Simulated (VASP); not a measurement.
A run of VASP 6.6.1 is set up as follows.

Contents of INCAR:

```
SYSTEM = MgZrH5
PREC = Accurate
ENCUT = 600
EDIFF = 1E-6
ISMEAR = -1
SIGMA = 0.15
LREAL = .False.
LASPH = .True.
NELM = 100
ALGO = Normal
ISIF = 3
LWAVE = .False.
LCHARG = .False.
GGA = PE
IBRION = 2
NSW = 80
EDIFFG = -0.001
```

File KPOINTS:

```
regular mesh
0
Gamma
  10 10 8
  0 0 0
```

The input POSCAR:

```
MgZrH5
1.0
    3.5138800343      0.0000000000      0.0000000000
    0.0000000000      3.5138800343      0.0000000000
    0.0000000000      0.0000000000      4.4075079777
Mg Zr H
1 1 5
Direct
    0.5000000000      0.5000000000      0.0000000000
    0.0000000000      0.0000000000      0.5000000000
    0.0000000000      0.5000000000      0.2646807793
    0.0000000000      0.5000000000      0.7353192207
    0.5000000000      0.0000000000      0.2646807793
    0.5000000000      0.0000000000      0.7353192207
    0.0000000000      0.0000000000      0.0000000000
```

Potentials or basis: VASP PAW PBE potentials, release 64 (Mg, Zr_sv, H).

Launch:

```sh
$ cat potpaw_PBE.64/Mg/POTCAR potpaw_PBE.64/Zr_sv/POTCAR potpaw_PBE.64/H/POTCAR > POTCAR
$ mpirun -np 1 vasp_std > vasp.out
```

Question: Estimate the relaxed volume.

Answer: 7.77 Å³/atom.

Question: What does it give for the space group after relaxing (to 0.1 Å)?

Answer: P4/mmm (No. 123).

The path:
```tsv
step	energy change (eV)	largest force (eV/Å)	pressure (GPa)	volume (Å³)
1	0.0000	0.0116	-0.07	54.42
2	-0.0001	0.0085	-0.03	54.39
3	-0.0001	0.0005	0.10	54.32
4	-0.0001	0.0024	0.09	54.34
5	-0.0001	0.0031	0.07	54.34
6	-0.0001	0.0001	0.02	54.37
7	-0.0001	0.0012	-0.02	54.39
8	-0.0001	0.0007	-0.02	54.38
9	-0.0001	0.0002	-0.02	54.38
10	-0.0001	0.0001	-0.01	54.38
```

Caveat: an odd number of electrons without spin polarisation forces a metal; a magnetic or distorted state may lie lower.

Time and hardware: the PBE cell relaxation behind this (7 atoms in its input) needed 10 min of wall time on one MPI rank of Intel Xeon 8259CL. The host was shared with other jobs, which can slow a run.
